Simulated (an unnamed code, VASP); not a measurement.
## Two plane-wave programs on LaO6

```
La O
1.0
     4.69302    0.00000    0.00000
     0.00000    4.69302    0.00000
     0.00000    0.00000    4.69302
La O
1 6
Direct
  0.00000 0.00000 0.00000
  0.85956 0.50000 0.50000
  0.14044 0.50000 0.50000
  0.50000 0.50000 0.85956
  0.50000 0.50000 0.14044
  0.50000 0.14044 0.50000
  0.50000 0.85956 0.50000
```

Alike in both runs: task single point; functional PBE; k mesh 6 × 6 × 6; occupations gaussian, width 0.2 eV; no spin polarisation.

|  | VASP | unnamed code |
| --- | --- | --- |
| version | VASP 6.6.1 | unnamed code |
| potentials or method | VASP PAW PBE potentials, release 64 (La, O_h) | scalar-relativistic, plane waves, PAW |
| plane-wave cutoff (eV) | 1340 | 420 |
| valence electrons in the cell | 47 | 47 |

```csv
,VASP,unnamed code,unnamed code less VASP
gap on the k mesh at the Fermi level (eV),none,none,-
pressure (GPa),-0.2,0.2,+0.37
rms of the force components (eV/Å),0.001,0.006,+0.0050
```

Atom by atom the forces differ by 0.006 eV/Å (rms over components). A gap of «none» marks a metal or a gap that the smearing closes.

Spin-orbit coupling is off throughout.

Cost of the runs:

- unnamed code: 5.7 s of wall time on 1 thread of an Arm Neoverse V1, started by `dft run input.yaml --threads 1 --pin off --max-ram 2048MiB --backend cpu --events-out ev --progress --plain --runs-dir out`.

Each run was timed once on a shared host, so it is rough. A run may also have computed things that aren't shown. The unnamed code was a development build. These times show the scale of the cost.
